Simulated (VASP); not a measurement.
# CdF2 (Fm-3m) in VASP: further runs, part 2 of 2

VASP 6.6.1.

## 5. Single point, PBEsol

This run uses another cell than the first one, of 11.38 Å³/atom.

Contents of INCAR:

```
PREC = Accurate
ENCUT = 520
EDIFF = 1E-6
ISMEAR = -1
SIGMA = 0.05
LREAL = F
LASPH = T
NELM = 100
ALGO = Normal
ISIF = 2
LWAVE = F
LCHARG = F
GGA = PS
NBANDS = 20
```

Contents of KPOINTS:

```
Automatic mesh
0
Gamma
  9 9 9
```

Contents of POSCAR:

```
CdF2
1.0
    0.0000000000      2.5750390067      2.5750390067
    2.5750390067      0.0000000000      2.5750390067
    2.5750390067      2.5750390067      0.0000000000
Cd F
1 2
Direct
    0.0000000000      0.0000000000      0.0000000000
    0.7500000000      0.7500000000      0.7500000000
    0.2500000000      0.2500000000      0.2500000000
```

Potentials or basis: VASP PAW PBE potentials, release 64 (Cd, F).

Started as:

```bash
cat potpaw_PBE.64/Cd/POTCAR potpaw_PBE.64/F/POTCAR > POTCAR
mpirun -np 1 vasp_std > vasp.out
```

OUTCAR:

```text
PREC = Accurate
   ENCUT = 520
   EDIFF = 1E-6
   ISMEAR = -1
   LREAL = F
   LASPH = T
   NELM = 100
   ISIF = 2
   GGA = PS

 ion  position               nearest neighbor table
   1  0.000  0.000  0.000-   2 2.23   2 2.23   2 2.23   2 2.23   3 2.23   3 2.23   3 2.23   3 2.23

   2  0.750  0.750  0.750-   1 2.23   1 2.23   1 2.23   1 2.23
   3  0.250  0.250  0.250-   1 2.23   1 2.23   1 2.23   1 2.23

  LATTYP: Found a face centered cubic cell.
 ALAT       =     5.1500780134

  Lattice vectors:

 A1 = (   0.0000000000,   2.5750390067,   2.5750390067)
 A2 = (   2.5750390067,   0.0000000000,   2.5750390067)
 A3 = (   2.5750390067,   2.5750390067,   0.0000000000)

Analysis of symmetry for initial positions (statically):
=====================================================================
 Subroutine PRICEL returns:
 Original cell was already a primitive cell.

 Routine SETGRP: Setting up the symmetry group for a
 face centered cubic supercell.

 Subroutine GETGRP returns: Found 48 space group operations
 (whereof 48 operations were pure point group operations)
 out of a pool of 48 trial point group operations.

The static configuration has the point symmetry O_h .

Analysis of symmetry for dynamics (positions and initial velocities):
=====================================================================
 Subroutine PRICEL returns:
 Original cell was already a primitive cell.

 Routine SETGRP: Setting up the symmetry group for a
 face centered cubic supercell.

 Subroutine GETGRP returns: Found 48 space group operations
 (whereof 48 operations were pure point group operations)
 out of a pool of 48 trial point group operations.

The dynamic configuration has the point symmetry O_h .

 Subroutine INISYM returns: Found 48 space group operations
 (whereof 48 operations are pure point group operations),
 and found     1 'primitive' translations

----------------------------------------------------------------------------------------

                                     Primitive cell

  volume of cell :      34.1493

  direct lattice vectors                    reciprocal lattice vectors
     0.000000000  2.575039007  2.575039007    -0.194171816  0.194171816  0.194171816
     2.575039007  0.000000000  2.575039007     0.194171816 -0.194171816  0.194171816
     2.575039007  2.575039007  0.000000000     0.194171816  0.194171816 -0.194171816

  length of vectors
     3.641655087  3.641655087  3.641655087     0.336315451  0.336315451  0.336315451

  position of ions in fractional coordinates (direct lattice)
     0.000000000  0.000000000  0.000000000
     0.750000000  0.750000000  0.750000000
     0.250000000  0.250000000  0.250000000

  ion indices of the primitive-cell ions
   primitive index   ion index
                 1           1
                 2           2
                 3           3

----------------------------------------------------------------------------------------

 KPOINTS: Automatic mesh

Automatic generation of k-mesh.
 Grid dimensions read from file:
 generate k-points for:    9    9    9

 Generating k-lattice:

  Cartesian coordinates                     Fractional coordinates (reciprocal lattice)
    -0.021574646  0.021574646  0.021574646     0.111111111  0.000000000  0.000000000
     0.021574646 -0.021574646  0.021574646     0.000000000  0.111111111  0.000000000
     0.021574646  0.021574646 -0.021574646     0.000000000  0.000000000  0.111111111

  Length of vectors
     0.037368383  0.037368383  0.037368383

  Shift w.r.t. Gamma in fractional coordinates (k-lattice)
     0.000000000  0.000000000  0.000000000

 Subroutine IBZKPT returns following result:
 ===========================================

 Found     35 irreducible k-points:

 Following reciprocal coordinates:
            Coordinates               Weight
  0.000000  0.000000  0.000000      1.000000
  0.111111  0.000000  0.000000      8.000000
  0.222222  0.000000  0.000000      8.000000
  0.333333  0.000000  0.000000      8.000000
  0.444444  0.000000  0.000000      8.000000
  0.111111  0.111111  0.000000      6.000000
[... 16 lines left out ...]
 -0.333333  0.333333  0.000000     12.000000
  0.444444  0.444444  0.000000      6.000000
 [... further k-points ...]
   k-points           NKPTS =     35   k-points in BZ     NKDIM =     35   number of bands    NBANDS=     20
   number of dos      NEDOS =    301   number of ions     NIONS =      3
   total plane-waves  NPLWV =  21952
   dimension x,y,z NGX =    28 NGY =   28 NGZ =   28
   dimension x,y,z NGXF=    56 NGYF=   56 NGZF=   56
   ions per type =               1   2
   NGX,Y,Z   is equivalent  to a cutoff of  12.78, 12.78, 12.78 a.u.
   NGXF,Y,Z  is equivalent  to a cutoff of  25.56, 25.56, 25.56 a.u.
 SYSTEM =  unknown system
   PREC   = accura    normal or accurate (medium, high low for compatibility)
   ISTART =      0    job   : 0-new  1-cont  2-samecut
   ICHARG =      2    charge: 1-file 2-atom 10-const
   ISPIN  =      1    spin polarized calculation?
   LNONCOLLINEAR =      F non collinear calculations
   LSORBIT =      F    spin-orbit coupling
   LASPH  =      T    aspherical Exc in radial PAW
   ENCUT  =  520.0 eV  38.22 Ry    6.18 a.u.   6.77  6.77  6.77*2*pi/ulx,y,z
   NELM   =    100;   NELMIN=  2; NELMDL= -5     # of ELM steps
   EDIFF  = 0.1E-05   stopping-criterion for ELM
   LREAL  =      F    real-space projection
   EDIFFG = 0.1E-04   stopping-criterion for IOM
   NSW    =      0    number of steps for IOM
   IBRION =     -1    ionic relax: 0-MD 1-quasi-New 2-CG
   NFREE  =      0    steps in history (QN), initial steepest desc. (CG)
   ISIF   =      2    stress and relaxation
   ISYM   =      2    0-nonsym 1-usesym 2-fastsym
   POTIM  = 0.5000    time-step for ionic-motion
   TEBEG  =    0.0;   TEEND  =   0.0 temperature during run
   PSTRESS=    0.0 pullay stress
   NELECT =      26.0000    total number of electrons
   NUPDOWN=      -1.0000    fix difference up-down
   EMIN   =  10.00;   EMAX   =-10.00  energy-range for DOS
   EFERMI =   0.00;   METHOD = LEGACY
   ISMEAR =    -1;   SIGMA  =   0.05  broadening in eV -4-tet -1-fermi 0-gaus
   EFERMI_NEDOS =   21; number of points for ismear=-14 and -15
   IALGO  =     38    algorithm
   IMIX   =      4    mixing-type and parameters
     AMIX     =   0.40;   BMIX     =  1.00
     AMIX_MAG =   1.60;   BMIX_MAG =  1.00
  volume/ion in A,a.u.               =      11.38        76.82
  Fermi-wavevector in a.u.,A,eV,Ry     =   1.494877  2.824908 30.404359  2.234657
  Thomas-Fermi vector in A             =   2.607094
   LORBIT       =      0    0 simple, 1 ext, 2 COOP (PROOUT), +10 PAW based schemes
   GGA     = PS    functional components
   LHFCALC =     F    Hartree Fock is set to
   AEXX    =    0.0000 exact exchange contribution
   IVDW    =     0    specifies the selected vdW correction
   LEPSILON=     F    determine dielectric tensor
   LRPA    =     F    only Hartree local field effects (RPA)
 non-spin polarized calculation
  energy-cutoff  :      520.00
  volume of cell :       34.15
 maximum number of plane-waves:       941
   NGX = 13   NGY = 13   NGZ = 13

 number of electron      26.0000002 magnetization

 Free energy of the ion-electron system (eV)
  ---------------------------------------------------
  ext. energy  EPLUGINS =         0.00000000
  ---------------------------------------------------
  free energy    TOTEN  =       -11.27853172 eV

  energy without entropy =      -11.27853172  energy(sigma->0) =      -11.27853172

 E-fermi :   0.8859     XC(G=0): -11.4847

 val. band max:       -0.3182479177   @ k =  -0.3333   0.4444   0.2222
 cond. band min:       3.0782795773   @ k =   0.0000   0.0000   0.0000
 fundamental gap:      3.3965274950
 Fermi energy:         0.8858938775

 k-point     1 :       0.0000    0.0000    0.0000
  band No.  band energies     occupation
      1     -21.8996      2.00000
      2     -20.3135      2.00000
      3      -6.5421      2.00000
      4      -6.5421      2.00000
      5      -6.5421      2.00000
      6      -4.5973      2.00000
[... 12 lines left out ...]
     19      20.3343      0.00000
     20      20.3343      0.00000
[... 507 lines left out ...]
 k-point    24 :       0.4444    0.4444    0.0000
  band No.  band energies     occupation
      1     -21.2368      2.00000
      2     -20.8497      2.00000
      3      -6.4547      2.00000
      4      -5.2048      2.00000
      5      -5.2048      2.00000
      6      -4.4247      2.00000
[... 12 lines left out ...]
     19      20.4721      0.00000
     20      21.4395      0.00000

 [... further k-points ...]

------------------------ aborting loop because EDIFF is reached ----------------------------------------

  FORCE on cell =-STRESS in cart. coord.  units (eV):
  Direction    XX          YY          ZZ          XY          YZ          ZX
  --------------------------------------------------------------------------------------
  -------------------------------------------------------------------------------------
  Total        4.6205805      4.6205805      4.6205805      0.0000000     -0.0000000      0.0000000
  in kB      216.7832350    216.7832350    216.7832350      0.0000000     -0.0000000      0.0000000
  external PRESSURE =     216.7832350 kB  Pullay stress =       0.0000000 kB

 VOLUME and BASIS-vectors are now :
 -----------------------------------------------------------------------------
  energy-cutoff  :      520.00
  volume of cell :       34.15
      direct lattice vectors                 reciprocal lattice vectors
     0.000000000  2.575039007  2.575039007    -0.194171816  0.194171816  0.194171816
     2.575039007  0.000000000  2.575039007     0.194171816 -0.194171816  0.194171816
     2.575039007  2.575039007  0.000000000     0.194171816  0.194171816 -0.194171816

 POSITION                                       TOTAL-FORCE (eV/Angst)
 -----------------------------------------------------------------------------------
      0.00000      0.00000      0.00000         0.000000      0.000000     -0.000000
      3.86256      3.86256      3.86256         0.000000      0.000000      0.000000
      1.28752      1.28752      1.28752        -0.000000     -0.000000     -0.000000
 -----------------------------------------------------------------------------------
    total drift:                                0.000000      0.000000      0.000000

  FREE ENERGIE OF THE ION-ELECTRON SYSTEM (eV)
  ---------------------------------------------------
  free  energy   TOTEN  =       -11.2785317248 eV

  energy  without entropy=      -11.2785317248  energy(sigma->0) =      -11.27853172
```

OSZICAR:

```text
N       E                     dE             d eps       ncg     rms          rms(c)
DAV:   1     0.191602811596E+03    0.19160E+03   -0.15843E+04  1472   0.135E+03
DAV:   2    -0.462695729590E+01   -0.19623E+03   -0.18775E+03  1520   0.346E+02
DAV:   3    -0.125527688917E+02   -0.79258E+01   -0.79058E+01  1620   0.758E+01
DAV:   4    -0.125855801536E+02   -0.32811E-01   -0.32810E-01  1508   0.500E+00
DAV:   5    -0.125856879522E+02   -0.10780E-03   -0.10780E-03  1604   0.258E-01    0.124E+01
DAV:   6    -0.112648227649E+02    0.13209E+01   -0.28684E+00  1804   0.315E+01    0.943E+00
DAV:   7    -0.112908554221E+02   -0.26033E-01   -0.65897E-01  1452   0.742E+00    0.545E+00
DAV:   8    -0.112845299527E+02    0.63255E-02   -0.94577E-02  1444   0.330E+00    0.567E-01
DAV:   9    -0.112779581577E+02    0.65718E-02   -0.22739E-02  1764   0.234E+00    0.751E-02
DAV:  10    -0.112784669687E+02   -0.50881E-03   -0.26336E-03  1468   0.458E-01    0.873E-02
DAV:  11    -0.112785223219E+02   -0.55353E-04   -0.55078E-05  1548   0.648E-02    0.290E-02
DAV:  12    -0.112785301742E+02   -0.78523E-05   -0.15339E-05  1480   0.403E-02    0.149E-02
DAV:  13    -0.112785319173E+02   -0.17431E-05   -0.82350E-06  1512   0.234E-02    0.461E-03
DAV:  14    -0.112785317248E+02    0.19242E-06   -0.64267E-07  1116   0.987E-03
   1 F= -.11278532E+02 E0= -.11278532E+02  d E =-.830651E-11
```

Run time: 17 s. Hardware: 1 thread of Intel Xeon Platinum 8488C (Sapphire Rapids), shared host; peak memory 0.16 GiB.

Results:

```yaml
Free_energy: -11.2785 eV
Pressure: 21.7 GPa
Band_gap_on_the_k_mesh: 3.40 eV (least direct gap 3.65 eV)
```

Levels at points of the mesh, in eV from the valence-band top:
| k point | band 11 | band 12 | band 13 | band 14 | band 15 | band 16 |
| --- | --- | --- | --- | --- | --- | --- |
| (0.00, 0.00, 0.00) | -0.25 | -0.25 | -0.25 | 3.40 | 13.10 | 13.10 |

Caveat: the cell stands under pressure; the PAW data sets were made with another functional, which shifts forces and pressure a little; an odd mesh through Γ misses points on the zone boundary, where band edges can lie.

## 6. Single point, PBEsol

This run uses another cell than the first one, of 12.05 Å³/atom.

Contents of INCAR:

```
SYSTEM = CdF2
ALGO = Normal
EDIFF = 1E-7
ENCUT = 520
GGA = PS
ISIF = 2
ISMEAR = -1
LASPH = .TRUE.
LCHARG = .FALSE.
LREAL = .FALSE.
LWAVE = .FALSE.
NBANDS = 20
NELM = 60
PREC = Accurate
SIGMA = 0.05
```

Contents of KPOINTS:

```
k-points
0
G
  9 9 9
  0 0 0
```

Contents of POSCAR:

```
CdF2
1.0
    0.0000000000      2.6242368464      2.6242368464
    2.6242368464      0.0000000000      2.6242368464
    2.6242368464      2.6242368464      0.0000000000
Cd F
1 2
Direct
    0.0000000000      0.0000000000      0.0000000000
    0.7500000000      0.7500000000      0.7500000000
    0.2500000000      0.2500000000      0.2500000000
```

Potentials or basis: VASP PAW PBE potentials, release 64 (Cd, F).

Started as:

```bash
cat potpaw_PBE.64/Cd/POTCAR potpaw_PBE.64/F/POTCAR > POTCAR
mpirun -np 1 vasp_std > vasp.out
```

Run time: 18 s. Hardware: 1 thread of Intel Xeon Platinum 8488C (Sapphire Rapids), shared host; peak memory 0.16 GiB.

It converged, with:

```
Free energy            : -11.4850 eV
Pressure               : 11.2 GPa
Band gap on the k mesh : 3.20 eV (least direct gap 3.55 eV)
```

Levels at points of the mesh, in eV from the valence-band top:
```csv
k point,band 11,band 12,band 13,band 14,band 15,band 16
"(0.00, 0.00, 0.00)",-0.35,-0.35,-0.35,3.20,12.87,12.87
```

Caveat: the cell stands under pressure; the PAW data sets were made with another functional, which shifts forces and pressure a little; an odd mesh through Γ misses points on the zone boundary, where band edges can lie.

## 7. Summary

```tsv
task	level	potentials or basis	spin	cell	k mesh	cutoff (eV)	gap on the mesh (eV)	pressure (GPa)
single point	r2SCAN	VASP PAW PBE potentials, release 64 (Cd_sv_GW, F)	off	a = 3.810 Å, angles 60.0°, 3 atoms	9 × 9 × 9	770	3.82	-0.4
relaxation of cell and atoms	revPBE+D4	VASP PAW PBE potentials, release 64 (Cd, F)	non-collinear, zero start, SOC	relaxed from a = 3.810 Å, angles 60.0°, 3 atoms	7 × 7 × 7	600	-	0.0
single point	PBEsol	VASP PAW PBE potentials, release 64 (Cd, F)	off	a = 3.586 Å, angles 60.0°, 3 atoms	9 × 9 × 9	520	3.56	32.2
single point	PBEsol	VASP PAW PBE potentials, release 64 (Cd, F)	off	a = 3.642 Å, angles 60.0°, 3 atoms	9 × 9 × 9	520	3.40	21.7
single point	PBEsol	VASP PAW PBE potentials, release 64 (Cd, F)	off	a = 3.711 Å, angles 60.0°, 3 atoms	9 × 9 × 9	520	3.20	11.2
```

Alike in all rows: smearing fermi-dirac 0.05 eV.

Caveats: the PAW data sets were made with another functional, which shifts forces and pressure a little; an odd mesh through Γ misses points on the zone boundary, where band edges can lie (at least some runs); the cell stands under pressure (at least some runs).

Absolute energies hang on the potentials; compare differences alone.
